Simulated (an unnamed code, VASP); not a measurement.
## Two plane-wave programs on Mo4S7

```
S Mo
1.0
     6.30789    0.00000    0.00000
    -3.15394    5.46279    0.00000
     0.00000    0.00000   23.13485
S Mo
7 4
Cartesian
  0.0000 1.8209 10.0118
  -1.5465 4.5699 10.0074
  3.1539 1.7857 10.0074
  1.5465 4.5699 10.0074
  -1.5878 4.5461 13.1280
  3.1539 1.8335 13.1280
  1.5878 4.5461 13.1280
  1.5526 0.9245 11.5652
  0.0000 3.6138 11.5652
  4.7552 0.9245 11.5652
  3.1539 3.6419 11.5609
```

Change from the starting cell: S vacancy, atoms relaxed.

Alike in both runs: functional PBE; dispersion D3(BJ); k mesh 6 × 6 × 1; occupations gaussian, width 0.05 eV; collinear spin.

The unnamed code relaxed the structure, and its values are those at the end. VASP's run is a single point on that final structure, the one shown.

```csv
,VASP,unnamed code
version,VASP 6.6.1,unnamed code
potentials or method,"VASP PAW PBE potentials, release 64 (S, Mo_sv)","scalar-relativistic, plane waves, PAW"
plane-wave cutoff (eV),520,420
valence electrons in the cell,98,98
```

VASP gave:

| Item | Value |
| --- | --- |
| gap on the k mesh at the Fermi level (eV) | 0.38 |
| rms of the force components (eV/Å) | 0.010 |
| net moment per atom (μB) | 0.00 |

Task: Which values does the unnamed code return?

Result: gap on the k mesh at the Fermi level (eV): 0.38; rms of the force components (eV/Å): 0.006; net moment per atom (μB): 0.00.

The unnamed code's warnings: seeded moment not kept.

How long it took:

|  | unnamed code | VASP |
| --- | --- | --- |
| wall time | 88 s | not given |
| run on | 4 threads | 4 cores (one MPI rank each) |
| processor | Arm Neoverse V2 | Intel Xeon Platinum 8259CL (Skylake/Cascade Lake) |
| launch command | `dft run input.yaml --threads 4 --pin off --max-ram 8847MiB --backend cpu --events-out ev --progress --plain --runs-dir out` | `mpirun -np 4 vasp_std > vasp.out` |

Each run was timed once on a host shared with other jobs, which can slow it. The unnamed code's time covers its whole relaxation, of 4 steps. The unnamed code was a development build. These times show the scale of the cost.
